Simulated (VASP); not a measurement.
Set up this calculation in VASP 6.6.1, as the native input.

- Task: single point
- Functional: PBE
- Potentials or basis: VASP PAW PBE potentials, release 64 (Ti_sv, Si)
- Cutoff: 520 eV
- k mesh: 8 × 8 × 8
- Occupations: fermi-dirac, width 0.08 eV
- Spin: no spin polarisation
- Dipole correction: no
- Further INCAR settings: ALGO = Normal; EDIFF = 1e-06; NBANDS = 29

The structure of TiSi2 lies in POSCAR:

```
TiSi2
1.0
    0.0000000000      4.1180000000      4.3467300000
    2.3865000000      0.0000000000      4.3467300000
    2.3865000000      4.1180000000      0.0000000000
Ti Si
2 4
Direct
    0.7500000000      0.7500000000      0.7500000000
    0.5000000000      0.5000000000      0.5000000000
    0.0830000000      0.4170000000      0.0830000000
    0.4170000000      0.0830000000      0.4170000000
    0.1670000000      0.8330000000      0.1670000000
    0.8330000000      0.1670000000      0.8330000000
```

This cell differs from its parent crystal: zz strain of +2 %.

These files were run (other wordings do the same):

INCAR

```
SYSTEM = TiSi2
ALGO = Normal
EDIFF = 1E-6
ENCUT = 520
GGA = PE
ISIF = 2
ISMEAR = -1
LASPH = .TRUE.
LCHARG = .FALSE.
LREAL = .FALSE.
LWAVE = .FALSE.
NBANDS = 29
NELM = 80
PREC = Accurate
SIGMA = 0.08
```

KPOINTS

```
k-points
0
G
  8 8 8
  0 0 0
```

Potentials or basis: VASP PAW PBE potentials, release 64 (Ti_sv, Si).

Run with:

```sh
$ cat potpaw_PBE.64/Ti_sv/POTCAR potpaw_PBE.64/Si/POTCAR > POTCAR
$ mpirun -np 1 vasp_std > vasp.out
```

Results of the run:

```json
{"Pressure": "-1.0 GPa", "Largest force": "0.227 eV/Å", "Band gap on the k mesh": "zero (bands 20 and 21 overlap by 1.80 eV)"}
```

Caveat: the cell differs from its parent crystal (zz strain of +2 %); the stress differs along the axes, from -6 to 1 GPa.

It took 4.5 min on 1 thread of Intel(R) Xeon(R) Platinum 8259CL CPU @ 2.50GHz (Skylake/Cascade Lake), with other jobs on the host, peak memory 0.37 GiB.
